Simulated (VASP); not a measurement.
# Li3TaO4 (I4mm) in VASP: further runs

Li3TaO4 is run at these levels: PBEsol; tasks: single point.

Everything below comes from runs of VASP 6.6.1. Logs are shortened: lines on timing, memory, paths and dates and some standing lists are left out, and cuts for length are marked.

### Step 1. The cell of the first run

Symmetry: I4mm, No. 107, tetragonal system. The conventional cell has a = 4.085 Å, b = 4.085 Å, c = 8.506 Å, α = 90.00°, β = 90.00°, γ = 90.00°. Within 3.0 Å of Li (site symmetry 4mm) lie 6 O at 2.01 to 2.66 Å and 4 Li at 2.76 Å and 4 Ta at 2.90 Å. Within 3.0 Å of Li (site symmetry 2mm) lie 6 O at 2.05 to 2.16 Å and 6 Li at 2.76 to 2.89 Å and 4 Ta at 2.92 to 2.98 Å. Within 2.5 Å of Ta (site symmetry 4mm) lie 6 O at 1.90 to 2.04 Å. O (site symmetry 2mm) has 2 Ta at 2.04 Å and 4 Li at 2.06 to 2.16 Å and 8 O at 2.79 to 2.89 Å within 2.9 Å. O (site symmetry 4mm) has 1 Ta at 1.94 Å and 5 Li at 2.01 to 2.05 Å within 2.6 Å. Within 2.5 Å of O (site symmetry 4mm) lie 1 Ta at 1.90 Å and 4 Li at 2.06 Å.

### Step 2. Single point, PBEsol (atoms displaced along a vibrational mode, then relaxed in part)

The input, INCAR:

```
ALGO = Normal ; EDIFF = 1E-7
ENCUT = 520 ; GGA = PS
ISIF = 2 ; ISMEAR = 0
LASPH = T ; LCHARG = F
LREAL = F ; LWAVE = F
NBANDS = 32 ; NELM = 60
PREC = Accurate ; SIGMA = 0.05
```

The input, KPOINTS:

```
k-points
0
Gamma
  10 10 10
```

The input, POSCAR:

```
Li3TaO4
1.0
   -2.0422644308      2.0422644308      4.2529592940
    2.0422644308     -2.0422644308      4.2529592940
    2.0422644308      2.0422644308     -4.2529592940
Li Ta O
3 1 4
Direct
    0.5330051467      0.5330051467      0.0000000000
    0.2512984404      0.7512984404      0.5000000000
    0.7512984404      0.2512984404      0.5000000000
   -0.0032127953     -0.0032127953      0.0000000000
   -0.0026255145      0.4973744855      0.5000000000
    0.7689498336      0.7689498336      0.0000000000
    0.4973744855     -0.0026255145      0.5000000000
    0.2200572884      0.2200572884      0.0000000000
```

Potentials or basis: VASP PAW PBE potentials, release 64 (Li_sv, Ta_pv, O).

Run with:

```sh
cat potpaw_PBE.64/Li_sv/POTCAR potpaw_PBE.64/Ta_pv/POTCAR potpaw_PBE.64/O/POTCAR > POTCAR
mpirun -np 1 vasp_std > vasp.out
```

OUTCAR:

```text
EDIFF = 1E-7
   ENCUT = 520
   GGA = PS
   ISIF = 2
   ISMEAR = 0
   LASPH = T
   LREAL = F
   NELM = 60
   PREC = Accurate

 ion  position               nearest neighbor table
   1  0.533  0.533  0.000-   6 2.01   5 2.06   7 2.06   7 2.06   5 2.06   4 2.90   4 2.90   4 2.90
                             4 2.90
   2  0.251  0.751  0.500-   6 2.05   6 2.05   8 2.06   8 2.06   7 2.09   5 2.16   4 2.92   4 2.92
                             4 2.98   4 2.98
   3  0.751  0.251  0.500-   6 2.05   6 2.05   8 2.06   8 2.06   5 2.09   7 2.16   4 2.92   4 2.92
                             4 2.98   4 2.98
   4  0.997  0.997  0.000-   8 1.90   6 1.94   7 2.04   5 2.04   5 2.04   7 2.04   1 2.90   1 2.90
                             1 2.90   1 2.90   3 2.92   2 2.92   3 2.92   2 2.92   3 2.98   2 2.98
   5  0.997  0.497  0.500-   4 2.04   4 2.04   1 2.06   1 2.06   3 2.09   2 2.16
   6  0.769  0.769  0.000-   4 1.94   1 2.01   3 2.05   2 2.05   3 2.05   2 2.05
   7  0.497  0.997  0.500-   4 2.04   4 2.04   1 2.06   1 2.06   2 2.09   3 2.16
   8  0.220  0.220  0.000-   4 1.90   2 2.06   3 2.06   2 2.06   3 2.06

  LATTYP: Found a body centered tetragonal cell.
 ALAT       =     4.0845288616
 C/A-ratio  =     2.0824723919

  Lattice vectors:

 A1 = (  -2.0422644308,   2.0422644308,   4.2529592940)
 A2 = (   2.0422644308,  -2.0422644308,   4.2529592940)
 A3 = (   2.0422644308,   2.0422644308,  -4.2529592940)

Analysis of symmetry for initial positions (statically):
=====================================================================
 Subroutine PRICEL returns:
 Original cell was already a primitive cell.

 Routine SETGRP: Setting up the symmetry group for a
 body centered tetragonal supercell.

 Subroutine GETGRP returns: Found  8 space group operations
 (whereof  8 operations were pure point group operations)
 out of a pool of 16 trial point group operations.

The static configuration has the point symmetry C_4v.

Analysis of symmetry for dynamics (positions and initial velocities):
=====================================================================
 Subroutine PRICEL returns:
 Original cell was already a primitive cell.

 Routine SETGRP: Setting up the symmetry group for a
 body centered tetragonal supercell.

 Subroutine GETGRP returns: Found  8 space group operations
 (whereof  8 operations were pure point group operations)
 out of a pool of 16 trial point group operations.

The dynamic configuration has the point symmetry C_4v.

 Subroutine INISYM returns: Found  8 space group operations
 (whereof  8 operations are pure point group operations),
 and found     1 'primitive' translations

----------------------------------------------------------------------------------------

                                     Primitive cell

  volume of cell :      70.9537

  direct lattice vectors                    reciprocal lattice vectors
    -2.042264431  2.042264431  4.252959294     0.000000000  0.244826278  0.117565198
     2.042264431 -2.042264431  4.252959294     0.244826278  0.000000000  0.117565198
     2.042264431  2.042264431 -4.252959294     0.244826278  0.244826278  0.000000000

  length of vectors
     5.140948431  5.140948431  5.140948431     0.271590652  0.271590652  0.346236643

  position of ions in fractional coordinates (direct lattice)
     0.533005147  0.533005147  0.000000000
     0.251298440  0.751298440  0.500000000
     0.751298440  0.251298440  0.500000000
     0.996787205  0.996787205  0.000000000
     0.997374486  0.497374486  0.500000000
     0.768949834  0.768949834  0.000000000
     0.497374486  0.997374486  0.500000000
     0.220057288  0.220057288  0.000000000

  ion indices of the primitive-cell ions
   primitive index   ion index
                 1           1
                 2           2
                 3           3
                 4           4
                 5           5
                 6           6
                 7           7
                 8           8

----------------------------------------------------------------------------------------

 KPOINTS: k-points

Automatic generation of k-mesh.
 Grid dimensions read from file:
 generate k-points for:   10   10   10

 Generating k-lattice:

  Cartesian coordinates                     Fractional coordinates (reciprocal lattice)
     0.000000000  0.024482628  0.011756520     0.100000000  0.000000000 -0.000000000
     0.024482628  0.000000000  0.011756520     0.000000000  0.100000000 -0.000000000
     0.024482628  0.024482628  0.000000000     0.000000000  0.000000000  0.100000000

  Length of vectors
     0.027159065  0.027159065  0.034623664

  Shift w.r.t. Gamma in fractional coordinates (k-lattice)
     0.000000000  0.000000000  0.000000000

 Subroutine IBZKPT returns following result:
 ===========================================

 Found    102 irreducible k-points:

 Following reciprocal coordinates:
            Coordinates               Weight
  0.000000  0.000000  0.000000      1.000000
  0.100000  0.000000 -0.000000      8.000000
  0.200000  0.000000 -0.000000      8.000000
  0.300000  0.000000  0.000000      8.000000
  0.400000  0.000000 -0.000000      8.000000
  0.500000  0.000000 -0.000000      4.000000
[... 16 lines left out ...]
  0.300000  0.300000  0.000000      8.000000
  0.400000  0.300000  0.000000     16.000000
 [... further k-points ...]
   k-points           NKPTS =    102   k-points in BZ     NKDIM =    102   number of bands    NBANDS=     32
   number of dos      NEDOS =    301   number of ions     NIONS =      8
   total plane-waves  NPLWV =  64000
   dimension x,y,z NGX =    40 NGY =   40 NGZ =   40
   dimension x,y,z NGXF=    80 NGYF=   80 NGZF=   80
   ions per type =               3   1   4
   NGX,Y,Z   is equivalent  to a cutoff of  12.94, 12.94, 12.94 a.u.
   NGXF,Y,Z  is equivalent  to a cutoff of  25.87, 25.87, 25.87 a.u.
 SYSTEM =  unknown system
   PREC   = accura    normal or accurate (medium, high low for compatibility)
   ISTART =      0    job   : 0-new  1-cont  2-samecut
   ICHARG =      2    charge: 1-file 2-atom 10-const
   ISPIN  =      1    spin polarized calculation?
   LNONCOLLINEAR =      F non collinear calculations
   LSORBIT =      F    spin-orbit coupling
   LASPH  =      T    aspherical Exc in radial PAW
   ENCUT  =  520.0 eV  38.22 Ry    6.18 a.u.   9.56  9.56  9.56*2*pi/ulx,y,z
   NELM   =     60;   NELMIN=  2; NELMDL= -5     # of ELM steps
   EDIFF  = 0.1E-06   stopping-criterion for ELM
   LREAL  =      F    real-space projection
   EDIFFG = 0.1E-05   stopping-criterion for IOM
   NSW    =      0    number of steps for IOM
   IBRION =     -1    ionic relax: 0-MD 1-quasi-New 2-CG
   NFREE  =      0    steps in history (QN), initial steepest desc. (CG)
   ISIF   =      2    stress and relaxation
   ISYM   =      2    0-nonsym 1-usesym 2-fastsym
   POTIM  = 0.5000    time-step for ionic-motion
   TEBEG  =    0.0;   TEEND  =   0.0 temperature during run
   PSTRESS=    0.0 pullay stress
   NELECT =      44.0000    total number of electrons
   NUPDOWN=      -1.0000    fix difference up-down
   EMIN   =  10.00;   EMAX   =-10.00  energy-range for DOS
   EFERMI =   0.00;   METHOD = LEGACY
   ISMEAR =     0;   SIGMA  =   0.05  broadening in eV -4-tet -1-fermi 0-gaus
   EFERMI_NEDOS =   21; number of points for ismear=-14 and -15
   IALGO  =     38    algorithm
   IMIX   =      4    mixing-type and parameters
     AMIX     =   0.40;   BMIX     =  1.00
     AMIX_MAG =   1.60;   BMIX_MAG =  1.00
  volume/ion in A,a.u.               =       8.87        59.85
  Fermi-wavevector in a.u.,A,eV,Ry     =   1.396049  2.638150 26.517114  1.948953
  Thomas-Fermi vector in A             =   2.519441
   LORBIT       =      0    0 simple, 1 ext, 2 COOP (PROOUT), +10 PAW based schemes
   GGA     = PS    functional components
   LHFCALC =     F    Hartree Fock is set to
   AEXX    =    0.0000 exact exchange contribution
   IVDW    =     0    specifies the selected vdW correction
   LEPSILON=     F    determine dielectric tensor
   LRPA    =     F    only Hartree local field effects (RPA)
 non-spin polarized calculation
 Gauss-broadening in eV      SIGMA  =   0.05
  energy-cutoff  :      520.00
  volume of cell :       70.95
 maximum number of plane-waves:      1936
 NGX is ok and might be reduce to    40

 number of electron      44.0000004 magnetization

 Free energy of the ion-electron system (eV)
  ---------------------------------------------------
  ext. energy  EPLUGINS =         0.00000000
  ---------------------------------------------------
  free energy    TOTEN  =       -59.22495394 eV

  energy without entropy =      -59.22495394  energy(sigma->0) =      -59.22495394

 E-fermi :   2.9404     XC(G=0): -11.2704

 val. band max:        2.6482146401   @ k =   0.4000   0.4000   0.1000
 cond. band min:       4.2562827952   @ k =   0.0000   0.0000   0.0000
 fundamental gap:      1.6080681551
 Fermi energy:         2.9404151886

 k-point     1 :       0.0000    0.0000    0.0000
  band No.  band energies     occupation
      1     -40.0243      2.00000
      2     -39.2084      2.00000
      3     -39.1747      2.00000
      4     -31.5498      2.00000
      5     -31.5498      2.00000
      6     -31.3731      2.00000
[... 24 lines left out ...]
     31      15.2092      0.00000
     32      16.1761      0.00000

 k-point     2 :       0.1000    0.0000   -0.0000
  band No.  band energies     occupation
      1     -40.0243      2.00000
      2     -39.2077      2.00000
      3     -39.1754      2.00000
      4     -31.5567      2.00000
      5     -31.5495      2.00000
      6     -31.3730      2.00000
[... 24 lines left out ...]
     31      15.2274      0.00000
     32      15.7877      0.00000
[... 733 lines left out ...]
     31      14.1715      0.00000
     32      15.7123      0.00000

 k-point    24 :       0.4000    0.3000    0.0000
  band No.  band energies     occupation
      1     -40.0228      2.00000
      2     -39.1939      2.00000
      3     -39.1881      2.00000
      4     -31.6143      2.00000
      5     -31.5957      2.00000
      6     -31.3707      2.00000
[... 24 lines left out ...]
     31      14.2001      0.00000
     32      15.5343      0.00000

 [... further k-points ...]

------------------------ aborting loop because EDIFF is reached ----------------------------------------

  FORCE on cell =-STRESS in cart. coord.  units (eV):
  Direction    XX          YY          ZZ          XY          YZ          ZX
  --------------------------------------------------------------------------------------
  -------------------------------------------------------------------------------------
  Total       -0.0431199     -0.0431199      1.5129584      0.0000000      0.0000000      0.0000000
  in kB       -0.9736734     -0.9736734     34.1635038      0.0000000      0.0000000      0.0000000
  external PRESSURE =      10.7387190 kB  Pullay stress =       0.0000000 kB

 VOLUME and BASIS-vectors are now :
 -----------------------------------------------------------------------------
  energy-cutoff  :      520.00
  volume of cell :       70.95
      direct lattice vectors                 reciprocal lattice vectors
    -2.042264431  2.042264431  4.252959294     0.000000000  0.244826278  0.117565198
     2.042264431 -2.042264431  4.252959294     0.244826278  0.000000000  0.117565198
     2.042264431  2.042264431 -4.252959294     0.244826278  0.244826278  0.000000000

 POSITION                                       TOTAL-FORCE (eV/Angst)
 -----------------------------------------------------------------------------------
      0.00000      0.00000      4.53370        -0.000000     -0.000000     -0.006802
      2.04226      0.00000      2.13752        -0.000000     -0.000000     -0.000106
      0.00000      2.04226      2.13752        -0.000000     -0.000000     -0.000106
      0.00000      0.00000      8.47859         0.000000      0.000000     -0.045068
      0.00000      2.04226      4.23063        -0.000000     -0.000000      0.001865
      0.00000      0.00000      6.54062         0.000000      0.000000     -0.116528
      2.04226      0.00000      4.23063        -0.000000     -0.000000      0.001865
      0.00000      0.00000      1.87179         0.000000      0.000000      0.164880
 -----------------------------------------------------------------------------------
    total drift:                                0.000001      0.000001     -0.000494

  FREE ENERGIE OF THE ION-ELECTRON SYSTEM (eV)
  ---------------------------------------------------
  free  energy   TOTEN  =       -59.2249539442 eV

  energy  without entropy=      -59.2249539442  energy(sigma->0) =      -59.22495394
```

Run time: 4.6 min. Hardware: 1 thread of Intel Xeon Platinum 8375C at 2.90GHz (Ice Lake), shared host; peak memory 0.36 GiB.

Results:

* Free energy: -59.2250 eV
* Largest force: 0.165 eV/Å
* Band gap on the k mesh: 1.61 eV (least direct gap 1.67 eV)

Forces on the atoms (eV/Å):
```
Li   0.000  0.000 -0.007
Li   0.000  0.000  0.000
Li   0.000  0.000  0.000
Ta   0.000  0.000 -0.045
O    0.000  0.000  0.002
O    0.000  0.000 -0.117
O    0.000  0.000  0.002
O    0.000  0.000  0.165
```

Caveat: the cell differs from its parent crystal (atoms displaced along a vibrational mode, then relaxed in part); the cutoff is under 1.25 times the usual one of these potentials, so pressure, stress and relaxed cells hold a basis-set (Pulay) error; the PAW data sets were made with another functional, which shifts forces and pressure a little; spin-orbit coupling is left out, which moves the levels of the heavy elements. A k mesh can miss the band edges.

### Step 3. Single point, PBEsol

The input, INCAR:

```
ALGO = Normal
EDIFF = 1E-6
ENCUT = 520
GGA = PS
ISIF = 2
ISMEAR = 0
LASPH = True
LCHARG = False
LREAL = False
LWAVE = False
NBANDS = 32
NELM = 80
PREC = Accurate
SIGMA = 0.05
```

KPOINTS is that of step 2.

The input, POSCAR:

```
Li3TaO4
1.0
   -2.0422644308      2.0422644308      4.2529592940
    2.0422644308     -2.0422644308      4.2529592940
    2.0422644308      2.0422644308     -4.2529592940
Li Ta O
3 1 4
Direct
    0.5330051015      0.5330051015      0.0000000000
    0.2512984315      0.7512983261      0.4999998945
    0.7512983261      0.2512984315      0.4999998945
   -0.0032128217     -0.0032128217      0.0000000000
   -0.0026254660      0.4973744285      0.4999998945
    0.7689498709      0.7689498709      0.0000000000
    0.4973744285     -0.0026254660      0.4999998945
    0.2200572437      0.2200572437      0.0000000000
```

Potentials or basis: VASP PAW PBE potentials, release 64 (Li_sv, Ta_pv, O).

Run with:

```sh
cat potpaw_PBE.64/Li_sv/POTCAR potpaw_PBE.64/Ta_pv/POTCAR potpaw_PBE.64/O/POTCAR > POTCAR
mpirun -np 1 vasp_std > vasp.out
```

It took 3.8 min on 1 thread of Intel Xeon Platinum 8375C at 2.90GHz (Ice Lake), shared host; peak memory 0.36 GiB.

Results (log left out):

* Free energy: -59.2250 eV
* Largest force: 0.164 eV/Å
* Band gap on the k mesh: 1.61 eV (least direct gap 1.67 eV)

Forces in eV/Å, atoms in the order of the input:
```
Li   0.000  0.000 -0.007
Li   0.000  0.000  0.000
Li   0.000  0.000  0.000
Ta   0.000  0.000 -0.045
O    0.000  0.000  0.002
O    0.000  0.000 -0.115
O    0.000  0.000  0.002
O    0.000  0.000  0.164
```

Levels at points of the mesh, in eV from the valence-band top:
```
           k point  band 18  band 19  band 20  band 21  band 22  band 23  band 24  band 25  band 26  band 27
(0.00, 0.00, 0.00)    -1.95    -1.95    -0.18    -0.18    -0.06     1.61     4.25     4.25     5.82     6.59
(0.50, 0.00, 0.00)    -2.43    -1.16    -1.12    -0.50    -0.21     4.04     4.22     5.43     6.54     9.35
(0.50, 0.50, 0.00)    -1.14    -0.91    -0.54    -0.12    -0.01     5.51     5.53     5.67     8.41     8.42
(0.50, 0.50, 0.50)    -1.67    -1.67    -1.62    -1.62    -0.45     1.67     3.88     3.88     5.82     6.42
```

Caveat: the cutoff is under 1.25 times the usual one of these potentials, so pressure, stress and relaxed cells hold a basis-set (Pulay) error; the PAW data sets were made with another functional, which shifts forces and pressure a little; spin-orbit coupling is left out, which moves the levels of the heavy elements. A k mesh can miss the band edges.

### Step 4. Single point, PBEsol

The input, INCAR:

```
PREC = Accurate
ENCUT = 520
EDIFF = 1E-6
ISMEAR = 0
SIGMA = 0.05
LREAL = False
LASPH = True
NELM = 100
ALGO = Normal
ISIF = 2
LWAVE = False
LCHARG = False
GGA = PS
NBANDS = 32
```

The input, KPOINTS:

```
Automatic mesh
0
Gamma
  10 10 10
```

The input, POSCAR:

```
Li3TaO4
1.0
   -2.0422644308      2.0422644308      4.2529592940
    2.0422644308     -2.0422644308      4.2529592940
    2.0422644308      2.0422644308     -4.2529592940
Li Ta O
3 1 4
Direct
    0.4669948294      0.4669948294      0.0000000000
    0.2487015339      0.7487014284      0.4999998945
    0.7487014284      0.2487015339      0.4999998945
    0.0032128217      0.0032128217      0.0000000000
    0.0026255836      0.5026254781      0.4999998945
    0.7799426871      0.7799426871      0.0000000000
    0.5026254781      0.0026255836      0.4999998945
    0.2310501776      0.2310501776      0.0000000000
```

Run with:

```sh
cat potpaw_PBE.64/Li_sv/POTCAR potpaw_PBE.64/Ta_pv/POTCAR potpaw_PBE.64/O/POTCAR > POTCAR
mpirun -np 1 vasp_std > vasp.out
```

Wall time 3.6 min (1 thread of Intel Xeon Platinum 8375C at 2.90GHz (Ice Lake), shared host); peak memory 0.36 GiB.

The run converged. Its results:

```
Free energy            : -59.2250 eV
Largest force          : 0.164 eV/Å
Band gap on the k mesh : 1.61 eV (least direct gap 1.67 eV)
```

Forces in eV/Å, atoms in the order of the input:
```
Li   0.000  0.000  0.007
Li   0.000  0.000  0.000
Li   0.000  0.000  0.000
Ta   0.000  0.000  0.045
O    0.000  0.000 -0.002
O    0.000  0.000 -0.164
O    0.000  0.000 -0.002
O    0.000  0.000  0.115
```

Levels at points of the mesh, in eV from the valence-band top:
| k point | band 20 | band 21 | band 22 | band 23 | band 24 | band 25 |
| --- | --- | --- | --- | --- | --- | --- |
| (0.00, 0.00, 0.00) | -0.18 | -0.18 | -0.06 | 1.61 | 4.25 | 4.25 |
| (0.50, 0.00, 0.00) | -1.12 | -0.50 | -0.21 | 4.04 | 4.22 | 5.43 |
| (0.50, 0.50, 0.00) | -0.54 | -0.12 | -0.01 | 5.51 | 5.53 | 5.67 |
| (0.50, 0.50, 0.50) | -1.62 | -1.62 | -0.45 | 1.67 | 3.88 | 3.88 |

Caveat: the cutoff is under 1.25 times the usual one of these potentials, so pressure, stress and relaxed cells hold a basis-set (Pulay) error; the PAW data sets were made with another functional, which shifts forces and pressure a little; spin-orbit coupling is left out, which moves the levels of the heavy elements.
